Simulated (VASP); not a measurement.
Set up this calculation in VASP 6.6.1, as the native input.

- Task: single point
- Functional: PBEsol
- Potentials or basis: VASP PAW PBE potentials, release 64 (Li_sv)
- Cutoff: 520 eV
- k mesh: 22 × 22 × 22
- Occupations: gaussian, width 0.15 eV
- Spin: no spin polarisation
- Dipole correction: no
- Further INCAR settings: ALGO = Fast; EDIFF = 1e-07; NBANDS = 8

The structure of Li lies in POSCAR:

```
Li
1.0
   -1.5370255138      1.7566005872      1.7566005872
    1.7566005872     -1.5370255138      1.7566005872
    1.7566005872      1.7566005872     -1.5370255138
Li
1
Direct
    0.0000000000      0.0000000000      0.0000000000
```

This cell differs from its parent crystal: ratio of the length along [111] to the lengths across it x 1.2, volume and fractional coordinates fixed.

These files were run (other wordings do the same):

INCAR

```
SYSTEM = Li
  ALGO = Fast
  EDIFF = 1E-7
  ENCUT = 520
  GGA = PS
  ISIF = 2
  ISMEAR = 0
  LASPH = .TRUE.
  LCHARG = .FALSE.
  LREAL = .FALSE.
  LWAVE = .FALSE.
  NBANDS = 8
  NELM = 100
  PREC = Accurate
  SIGMA = 0.15
```

KPOINTS

```
k-points
0
G
  22 22 22
  0 0 0
```

Potentials or basis: VASP PAW PBE potentials, release 64 (Li_sv).

Launch:

```console
$ cat potpaw_PBE.64/Li_sv/POTCAR > POTCAR
$ mpirun -np 1 vasp_std > vasp.out
```

Results of the run:

```
Band gap on the k mesh : zero (an odd number of electrons rules out a gap without spin polarisation)
```

Wall time 95 s on 1 thread of Intel(R) Xeon(R) Platinum 8375C CPU @ 2.90GHz (Ice Lake) (shared host), peak memory 0.24 GiB.
